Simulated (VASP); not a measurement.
**AlRu: single point with PBE**

AlRu:

```
Al Ru
1.0
     3.00548    0.00000    0.00000
     0.00000    3.00548    0.00000
     0.00000    0.00000    3.00548
Al Ru
1 1
Cartesian
  0.0000 0.0000 0.0000
  1.5027 1.5027 1.5027
```

| Quantity | Value |
| --- | --- |
| Program | VASP 6.6.1 |
| Task | single point |
| Functional | PBE |
| Potentials or basis | VASP PAW PBE potentials, release 64 (Al, Ru_pv) |
| Cutoff | 500 eV |
| k mesh | 8 × 8 × 8 |
| Occupations | fermi-dirac, width 0.02 eV |
| Spin | no spin polarisation |

The pressure is 0.0 GPa and the band gap on the k mesh is zero (an odd number of electrons rules out a gap without spin polarisation).

Levels at points of the mesh, in eV from the Fermi level:
```
           k point  band 6  band 7  band 8  band 9  band 10  band 11  band 12  band 13
(0.00, 0.00, 0.00)   -3.57    0.11    0.11    0.11     5.92     5.92     5.92    10.81
(0.50, 0.00, 0.00)   -2.78   -1.64   -1.64    0.36     2.17     7.36    10.87    10.87
(0.50, 0.50, 0.00)   -1.45   -1.45   -1.21   -1.21     1.44     5.15     6.02    10.39
(0.50, 0.50, 0.50)   -4.63    1.53    1.53    2.40     4.01     4.01     4.01     8.33
```

Wall time 6.7 s on 1 thread of Intel(R) Xeon(R) Processor (Emerald Rapids), with other jobs on the host, peak memory 0.14 GiB.
